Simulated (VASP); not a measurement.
# CeBS2 (R-3m) in VASP: further runs

CeBS2 is run at these levels: LDA; tasks: single point.

Everything below comes from runs of VASP 6.6.1. Logs are shortened: lines on timing, memory, paths and dates and some standing lists are left out, and cuts for length are marked.

## (1) The cell of the first run

It takes space group R-3m (No. 166, trigonal). The conventional cell has a = 3.821 Å, b = 3.821 Å, c = 19.493 Å, α = 90.00°, β = 90.00°, γ = 120.00°. Within 3.5 Å of Ce (site symmetry -3m) lie 6 S at 2.64 Å. B (site symmetry -3m) has 6 S at 2.84 Å and 6 B at 3.82 Å and 6 Ce at 3.93 Å within 4.0 Å. Within 3.5 Å of S (site symmetry 3m) lie 3 Ce at 2.64 Å and 3 B at 2.84 Å.

## (2) Single point, LDA

INCAR

```
SYSTEM = CeBS2
PREC = Accurate
ENCUT = 520
EDIFF = 1E-7
ISMEAR = -1
SIGMA = 0.1
LREAL = .False.
LASPH = .True.
NELM = 100
ALGO = Normal
ISIF = 2
LWAVE = .False.
LCHARG = .False.
NBANDS = 22
```

KPOINTS

```
Automatic mesh
0
Gamma
  6 6 6
  0 0 0
```

POSCAR

```
CeBS2
1.0
    3.8209214700      0.0000000000      0.0000000000
   -1.9104602300      3.3090167600      0.0000000000
    0.0000000000     -2.2060074500      6.4976678700
Ce B S
1 1 2
Direct
    0.5000000000      0.0000000000      0.5000000000
    0.0000000000      0.0000000000      0.0000000000
    0.2414600000      0.4829200000      0.7243800000
    0.7585400000      0.5170800000      0.2756200000
```

Potentials or basis: VASP PAW LDA potentials, release 64 (Ce, B, S).

On the command line:

```console
$ cat potpaw_LDA.64/Ce/POTCAR potpaw_LDA.64/B/POTCAR potpaw_LDA.64/S/POTCAR > POTCAR
$ mpirun -np 1 vasp_std > vasp.out
```

OUTCAR:

```text
SYSTEM = CeBS2
   PREC = Accurate
   ENCUT = 520
   EDIFF = 1E-7
   ISMEAR = -1
   LREAL = .False.
   LASPH = .True.
   NELM = 100
   ISIF = 2

 ion  position               nearest neighbor table
   1  0.500  0.000  0.500-   4 2.64   3 2.64   4 2.64   3 2.64   3 2.64   4 2.64
   2  0.000  0.000  0.000-
   3  0.241  0.483  0.724-   1 2.64   1 2.64   1 2.64
   4  0.759  0.517  0.276-   1 2.64   1 2.64   1 2.64

  LATTYP: Found a trigonal (rhomboedric) cell.
 ALAT       =     6.8619353406
 COS(alpha) =     0.8449708834

  Lattice vectors:

 A1 = (   0.0000000000,  -2.2060074500,   6.4976678700)
 A2 = (   1.9104612400,   1.1030093100,   6.4976678700)
 A3 = (  -1.9104602300,   1.1030093100,   6.4976678700)

Analysis of symmetry for initial positions (statically):
=====================================================================
 Subroutine PRICEL returns:
 Original cell was already a primitive cell.

 Routine SETGRP: Setting up the symmetry group for a
 trigonal (rhombohedral) supercell.

 Subroutine GETGRP returns: Found 12 space group operations
 (whereof 12 operations were pure point group operations)
 out of a pool of 12 trial point group operations.

The static configuration has the point symmetry D_3d.

Analysis of symmetry for dynamics (positions and initial velocities):
=====================================================================
 Subroutine PRICEL returns:
 Original cell was already a primitive cell.

 Routine SETGRP: Setting up the symmetry group for a
 trigonal (rhombohedral) supercell.

 Subroutine GETGRP returns: Found 12 space group operations
 (whereof 12 operations were pure point group operations)
 out of a pool of 12 trial point group operations.

The dynamic configuration has the point symmetry D_3d.

 Subroutine INISYM returns: Found 12 space group operations
 (whereof 12 operations are pure point group operations),
 and found     1 'primitive' translations

----------------------------------------------------------------------------------------

                                     Primitive cell

  volume of cell :      82.1532

  direct lattice vectors                    reciprocal lattice vectors
     3.820921470  0.000000000  0.000000000     0.261716973  0.151102247  0.051300357
    -1.910460230  3.309016760  0.000000000     0.000000000  0.302204574  0.102600741
     0.000000000 -2.206007450  6.497667870     0.000000000  0.000000000  0.153901372

  length of vectors
     3.820921470  3.820922691  6.861935341     0.306527959  0.319146544  0.153901372

  position of ions in fractional coordinates (direct lattice)
     0.500000000  0.000000000  0.500000000
     0.000000000  0.000000000  0.000000000
     0.241460000  0.482920000  0.724380000
     0.758540000  0.517080000  0.275620000

  ion indices of the primitive-cell ions
   primitive index   ion index
                 1           1
                 2           2
                 3           3
                 4           4

----------------------------------------------------------------------------------------

 KPOINTS: Automatic mesh

Automatic generation of k-mesh.
 Grid dimensions read from file:
 generate k-points for:    6    6    6

 Generating k-lattice:

  Cartesian coordinates                     Fractional coordinates (reciprocal lattice)
     0.043619495  0.025183708  0.008550060     0.166666667 -0.000000000 -0.000000000
     0.000000000  0.050367429  0.017100124     0.000000000  0.166666667  0.000000000
     0.000000000  0.000000000  0.025650229     0.000000000  0.000000000  0.166666667

  Length of vectors
     0.051087993  0.053191091  0.025650229

  Shift w.r.t. Gamma in fractional coordinates (k-lattice)
     0.000000000  0.000000000  0.000000000

 Subroutine IBZKPT returns following result:
 ===========================================

 Found     32 irreducible k-points:

 Following reciprocal coordinates:
            Coordinates               Weight
  0.000000  0.000000  0.000000      1.000000
  0.166667  0.000000  0.000000      6.000000
  0.333333  0.000000  0.000000      6.000000
  0.500000  0.000000 -0.000000      3.000000
  0.000000  0.166667  0.000000      6.000000
  0.166667  0.166667  0.000000     12.000000
[... 16 lines left out ...]
  0.000000  0.333333  0.166667      6.000000
  0.166667  0.333333  0.166667     12.000000
 [... further k-points ...]
   k-points           NKPTS =     32   k-points in BZ     NKDIM =     32   number of bands    NBANDS=     22
   number of dos      NEDOS =    301   number of ions     NIONS =      4
   total plane-waves  NPLWV =  42336
   dimension x,y,z NGX =    28 NGY =   28 NGZ =   54
   dimension x,y,z NGXF=    56 NGYF=   56 NGZF=  108
   ions per type =               1   1   2
   NGX,Y,Z   is equivalent  to a cutoff of  12.18, 12.18, 13.08 a.u.
   NGXF,Y,Z  is equivalent  to a cutoff of  24.37, 24.37, 26.17 a.u.
 SYSTEM =  CeBS2
   PREC   = accura    normal or accurate (medium, high low for compatibility)
   ISTART =      0    job   : 0-new  1-cont  2-samecut
   ICHARG =      2    charge: 1-file 2-atom 10-const
   ISPIN  =      1    spin polarized calculation?
   LNONCOLLINEAR =      F non collinear calculations
   LSORBIT =      F    spin-orbit coupling
   LASPH  =      T    aspherical Exc in radial PAW
   ENCUT  =  520.0 eV  38.22 Ry    6.18 a.u.   7.10  7.10 12.76*2*pi/ulx,y,z
   NELM   =    100;   NELMIN=  2; NELMDL= -5     # of ELM steps
   EDIFF  = 0.1E-06   stopping-criterion for ELM
   LREAL  =      F    real-space projection
   EDIFFG = 0.1E-05   stopping-criterion for IOM
   NSW    =      0    number of steps for IOM
   IBRION =     -1    ionic relax: 0-MD 1-quasi-New 2-CG
   NFREE  =      0    steps in history (QN), initial steepest desc. (CG)
   ISIF   =      2    stress and relaxation
   ISYM   =      2    0-nonsym 1-usesym 2-fastsym
   POTIM  = 0.5000    time-step for ionic-motion
   TEBEG  =    0.0;   TEEND  =   0.0 temperature during run
   PSTRESS=    0.0 pullay stress
   NELECT =      27.0000    total number of electrons
   NUPDOWN=      -1.0000    fix difference up-down
   EMIN   =  10.00;   EMAX   =-10.00  energy-range for DOS
   EFERMI =   0.00;   METHOD = LEGACY
   ISMEAR =    -1;   SIGMA  =   0.10  broadening in eV -4-tet -1-fermi 0-gaus
   EFERMI_NEDOS =   21; number of points for ismear=-14 and -15
   IALGO  =     38    algorithm
   IMIX   =      4    mixing-type and parameters
     AMIX     =   0.40;   BMIX     =  1.00
     AMIX_MAG =   1.60;   BMIX_MAG =  1.00
  volume/ion in A,a.u.               =      20.54       138.60
  Fermi-wavevector in a.u.,A,eV,Ry     =   1.129764  2.134945 17.366036  1.276368
  Thomas-Fermi vector in A             =   2.266459
   LORBIT       =      0    0 simple, 1 ext, 2 COOP (PROOUT), +10 PAW based schemes
   GGA     = CA    functional components
   LHFCALC =     F    Hartree Fock is set to
   AEXX    =    0.0000 exact exchange contribution
   IVDW    =     0    specifies the selected vdW correction
   LEPSILON=     F    determine dielectric tensor
   LRPA    =     F    only Hartree local field effects (RPA)
 non-spin polarized calculation
  energy-cutoff  :      520.00
  volume of cell :       82.15
 maximum number of plane-waves:      2231
   NGX = 15   NGY = 15   NGZ = 25

 number of electron      26.9999999 magnetization

 Free energy of the ion-electron system (eV)
  ---------------------------------------------------
  ext. energy  EPLUGINS =         0.00000000
  ---------------------------------------------------
  free energy    TOTEN  =       -23.78554049 eV

  energy without entropy =      -23.56714531  energy(sigma->0) =      -23.67634290

 E-fermi :   6.0447     XC(G=0): -10.2331

 val. band max:        6.0416577849   @ k =   0.1667   0.1667   0.3333
 cond. band min:       6.0470816088   @ k =   0.1667   0.1667   0.1667
 fundamental gap:      0.0054238239
 Fermi energy:         6.0446548746

 k-point     1 :       0.0000    0.0000    0.0000
  band No.  band energies     occupation
      1     -28.3782      2.00000
      2     -12.1414      2.00000
      3     -11.0452      2.00000
      4     -11.0452      2.00000
      5      -7.7223      2.00000
      6      -5.8121      2.00000
[... 14 lines left out ...]
     21       7.6764      0.00000
     22       7.6764      0.00000

 k-point     2 :       0.1667    0.0000    0.0000
  band No.  band energies     occupation
      1     -28.3494      2.00000
      2     -12.0091      2.00000
      3     -11.5291      2.00000
      4     -11.1144      2.00000
      5      -7.2294      2.00000
      6      -6.0994      2.00000
[... 14 lines left out ...]
     21       7.3749      0.00000
     22       7.6856      0.00000

 k-point     3 :       0.3333    0.0000    0.0000
  band No.  band energies     occupation
      1     -28.2910      2.00000
      2     -12.2947      2.00000
      3     -11.6655      2.00000
      4     -11.2479      2.00000
      5      -7.0483      2.00000
      6      -6.0296      2.00000
[... 14 lines left out ...]
     21       7.1946      0.00002
     22       7.3858      0.00000

 k-point     4 :       0.5000    0.0000   -0.0000
  band No.  band energies     occupation
      1     -28.2614      2.00000
      2     -12.5983      2.00000
      3     -11.4797      2.00000
      4     -11.3124      2.00000
      5      -7.3377      2.00000
      6      -5.6387      2.00000
[... 14 lines left out ...]
     21       7.0940      0.00006
     22       7.1511      0.00003

 k-point     5 :       0.0000    0.1667    0.0000
  band No.  band energies     occupation
      1     -28.3495      2.00000
      2     -12.0114      2.00000
      3     -11.5282      2.00000
      4     -11.1145      2.00000
      5      -7.1960      2.00000
      6      -6.1448      2.00000
[... 417 lines left out ...]
 k-point    22 :       0.5000    0.1667    0.1667
  band No.  band energies     occupation
      1     -28.2615      2.00000
      2     -12.4174      2.00000
      3     -11.6219      2.00000
      4     -11.4618      2.00000
      5      -6.8932      2.00000
      6      -6.0418      2.00000
[... 14 lines left out ...]
     21       7.3567      0.00000
     22       7.7671      0.00000

 k-point    23 :       0.0000    0.3333    0.1667
  band No.  band energies     occupation
      1     -28.2910      2.00000
      2     -12.2955      2.00000
      3     -11.6711      2.00000
      4     -11.2482      2.00000
      5      -6.9846      2.00000
      6      -6.0851      2.00000
[... 14 lines left out ...]
     21       6.9985      0.00014
     22       7.4120      0.00000

 k-point    24 :       0.1667    0.3333    0.1667
  band No.  band energies     occupation
      1     -28.2614      2.00000
      2     -12.4163      2.00000
      3     -11.6248      2.00000
      4     -11.4629      2.00000
      5      -6.9267      2.00000
      6      -5.9792      2.00000
[... 14 lines left out ...]
     21       7.3333      0.00001
     22       7.6082      0.00000

 [... further k-points ...]
[... 5 lines left out ...]
  --------------------------------------------------------------------------------------
  -------------------------------------------------------------------------------------
  Total        3.7859158      3.7859197      0.4279825      0.0000006      0.0000002      0.0000000
  in kB       73.8340937     73.8341696      8.3466453      0.0000113      0.0000048      0.0000004
  external PRESSURE =      52.0049695 kB  Pullay stress =       0.0000000 kB

 VOLUME and BASIS-vectors are now :
 -----------------------------------------------------------------------------
  energy-cutoff  :      520.00
  volume of cell :       82.15
      direct lattice vectors                 reciprocal lattice vectors
     3.820921470  0.000000000  0.000000000     0.261716973  0.151102247  0.051300357
    -1.910460230  3.309016760  0.000000000     0.000000000  0.302204574  0.102600741
     0.000000000 -2.206007450  6.497667870     0.000000000  0.000000000  0.153901372

 POSITION                                       TOTAL-FORCE (eV/Angst)
 -----------------------------------------------------------------------------------
      1.91046     -1.10300      3.24883         0.000000      0.000000      0.000000
      0.00000      0.00000      0.00000         0.000000      0.000000      0.000000
      0.00000      0.00000      4.70678         0.000000      0.000001      1.628811
      1.91046      1.10301      1.79089        -0.000000     -0.000001     -1.628811
 -----------------------------------------------------------------------------------
    total drift:                               -0.000000     -0.000000      0.000000

  FREE ENERGIE OF THE ION-ELECTRON SYSTEM (eV)
  ---------------------------------------------------
  free  energy   TOTEN  =       -23.7855404931 eV

  energy  without entropy=      -23.5671453058  energy(sigma->0) =      -23.67634290
```

Run time: 40 s. Hardware: 1 thread of Intel Xeon 6975P-C (Granite Rapids), shared host; peak memory 0.21 GiB.

What came out:

```
Free energy            : -23.7855 eV
Pressure               : 5.2 GPa
Largest force          : 1.629 eV/Å
Band gap on the k mesh : zero (an odd number of electrons rules out a gap without spin polarisation)
```

Forces on the atoms (eV/Å):
```
Ce   0.000  0.000  0.000
B    0.000  0.000  0.000
S    0.000  0.000  1.629
S    0.000  0.000 -1.629
```

Stress tensor (GPa, compression positive):
```
7.38 0.00 0.00
0.00 7.38 0.00
0.00 0.00 0.83
```

Levels at points of the mesh, in eV from the Fermi level:
```tsv
k point	band 11	band 12	band 13	band 14	band 15	band 16
(0.00, 0.00, 0.00)	-2.60	-2.60	-2.52	0.26	0.46	0.46
(0.50, 0.00, 0.00)	-2.62	-2.46	-1.41	0.31	0.33	0.50
(0.00, 0.50, 0.00)	-3.52	-3.07	-2.96	0.14	0.27	0.30
(0.00, 0.00, 0.50)	-2.54	-2.54	-1.14	0.24	0.49	0.49
```

Caveat: the cell stands under pressure; spin-orbit coupling is left out, which moves the levels of the heavy elements; the run has no spin polarisation; semilocal functionals describe open f shells poorly, which spoils levels, moments and volumes; forces of over 1 eV/Å act on the atoms, so gaps and moduli don't describe the material at rest.

## (3) Single point, LDA, collinear spin, ferromagnetic start

INCAR

```
SYSTEM = CeBS2
ALGO = Fast
EDIFF = 1E-6
ENCUT = 520
GGA = CA
ISIF = 2
ISMEAR = -1
ISPIN = 2
LASPH = .True.
LCHARG = .False.
LMAXMIX = 6
LORBIT = 11
LREAL = .False.
LWAVE = .False.
MAGMOM = 0.61 0.04 0 0
NBANDS = 26
NELM = 150
PREC = Accurate
SIGMA = 0.1
```

KPOINTS

```
k-points
0
Gamma
  6 6 6
  0 0 0
```

POSCAR is that of step 2.

Potentials or basis: VASP PAW LDA potentials, release 64 (Ce, B, S).

On the command line:

```console
$ cat potpaw_LDA.64/Ce/POTCAR potpaw_LDA.64/B/POTCAR potpaw_LDA.64/S/POTCAR > POTCAR
$ mpirun -np 1 vasp_std > vasp.out
```

Run time: 2.7 min. Hardware: 1 thread of Intel Xeon 6975P-C (Granite Rapids), shared host; peak memory 0.27 GiB.

It converged, with:

| Item | Value |
| --- | --- |
| Free energy | -23.7855 eV |
| Pressure | 5.2 GPa |
| Largest force | 1.629 eV/Å |
| Net moment | 0.00 μB per cell |
| Valence electrons inside the program's atomic spheres | Ce 9.91; B 1.30; S 3.74 |

Forces in eV/Å, atoms in the order of the input:
```
Ce   0.000  0.000  0.000
B    0.000  0.000  0.000
S    0.000  0.000  1.629
S    0.000  0.000 -1.629
```

Stress tensor (GPa, compression positive):
```
7.41 0.00 0.00
0.00 7.41 0.00
0.00 0.00 0.87
```

Levels at points of the mesh, in eV from the Fermi level:
Spin up:
```csv
k point,band 11,band 12,band 13,band 14,band 15,band 16
"(0.00, 0.00, 0.00)",-2.60,-2.60,-2.52,0.26,0.46,0.46
"(0.50, 0.00, 0.00)",-2.62,-2.46,-1.41,0.31,0.33,0.50
"(0.00, 0.50, 0.00)",-3.52,-3.07,-2.96,0.14,0.27,0.30
"(0.00, 0.00, 0.50)",-2.54,-2.54,-1.14,0.24,0.49,0.49
```
Spin down:
```csv
k point,band 10,band 11,band 12,band 13,band 14,band 15,band 16,band 17
"(0.00, 0.00, 0.00)",-3.32,-2.60,-2.60,-2.52,0.26,0.46,0.46,0.76
"(0.50, 0.00, 0.00)",-4.24,-2.62,-2.46,-1.41,0.31,0.33,0.50,0.55
"(0.00, 0.50, 0.00)",-3.71,-3.52,-3.07,-2.96,0.14,0.27,0.30,0.37
"(0.00, 0.00, 0.50)",-4.20,-2.54,-2.54,-1.14,0.24,0.49,0.49,0.76
```

Caveat: the magnetic or orbital state may not be the lowest; the cell stands under pressure; spin-orbit coupling is left out, which moves the levels of the heavy elements; semilocal functionals describe open f shells poorly, which spoils levels, moments and volumes; forces of over 1 eV/Å act on the atoms, so gaps and moduli don't describe the material at rest. With open d or f shells a metallic result of LDA can be an artefact of self-interaction; +U or a hybrid may open a gap.

[end of part 1 of 2]
